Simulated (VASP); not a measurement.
The system is NdH2.

```
Nd H
1.0
     0.00000    2.72600    2.72600
     2.72600    0.00000    2.72600
     5.45200    5.45200    0.00000
Nd H
2 4
Direct
  0.00000 0.00000 0.00000
  0.00000 0.00000 0.50000
  0.25000 0.25000 0.12500
  0.25000 0.25000 0.62500
  0.75000 0.75000 0.37500
  0.75000 0.75000 0.87500
```

Base run:

```yaml
Program: VASP 6.6.1
Functional: PBE
Potentials_or_basis: VASP PAW PBE potentials, release 64 (Nd, H)
Cutoff: 520 eV
k_mesh: 6 × 6 × 3
Occupations: fermi-dirac, width 0.1 eV
Spin: collinear spin, ferromagnetic start
Starting_moments: "[0.6, 0.6, 0.0, 0.0, 0.0, 0.0] μB"
```

Its results: pressure 1.9 GPa; net moment 7.34 μB per cell; site moments Nd +3.13; H -0.01 μB.

The run is repeated on the same cell with these changes: further incar settings from ALGO = Normal; EDIFF = 1e-07; NBANDS = 29 to ALGO = Fast; EDIFF = 1e-06; NBANDS = 29. What comes out?

Pressure 4.2 GPa; net moment -7.22 μB per cell; site moments Nd -3.15; H +0.01 μB.

Caveats: the magnetic or orbital state may not be the lowest; the cell stands under pressure (at least some runs).

Timing: of two timed runs behind this (PBE single point; inputs of 6 atoms), the shorter took 2.8 min of wall time and the longer 12 min, on one MPI rank of Intel Xeon Platinum 8559C (Emerald Rapids). Launch command: `mpirun -np 1 vasp_std > vasp.out`. The hosts were shared with other jobs.
